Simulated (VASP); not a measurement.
Here is a VASP 6.6.1 calculation.

The input INCAR:

```
ALGO = Normal ; EDIFF = 1E-6
ENCUT = 500 ; GGA = PE
GGA_COMPAT = F ; ISIF = 2
ISMEAR = -1 ; LASPH = T
LCHARG = T ; LELF = T
LREAL = F ; LVHAR = T
LWAVE = F ; NBANDS = 11
NELM = 120 ; PREC = Accurate
SIGMA = 0.05
```

KPOINTS

```
k-points
0
Gamma
  8 8 8
```

File POSCAR:

```
BP
1.0
   -0.0113450000      2.2690000000      2.2690000000
    2.2690000000     -0.0113450000      2.2690000000
    2.2576550000      2.2576550000      0.0000000000
B P
1 1
Direct
    0.0000000000      0.0000000000      0.0000000000
    0.2500000000      0.2500000000      0.2500000000
```

Potentials or basis: VASP PAW PBE potentials, release 64 (B, P).

Command:

```sh
$ cat potpaw_PBE.64/B/POTCAR potpaw_PBE.64/P/POTCAR > POTCAR
$ mpirun -np 1 vasp_std > vasp.out
```

Question: What does it give for the pressure?

Answer: 0.9 GPa.

Question: Estimate the band gap on the k mesh.

Answer: 1.25 eV (least direct gap 3.29 eV).

Forces in eV/Å, atoms in the order of the input:
```
B    0.000  0.000 -0.073
P    0.000  0.000  0.073
```

A k mesh can miss the band edges. A hybrid or GW would open this gap; PBE tends to underestimate it.

Cost: the PBE single point behind this (2 atoms in its input) took 11 s of wall time on one MPI rank of Intel Xeon Platinum 8259CL (Skylake/Cascade Lake). The host was shared with other jobs.
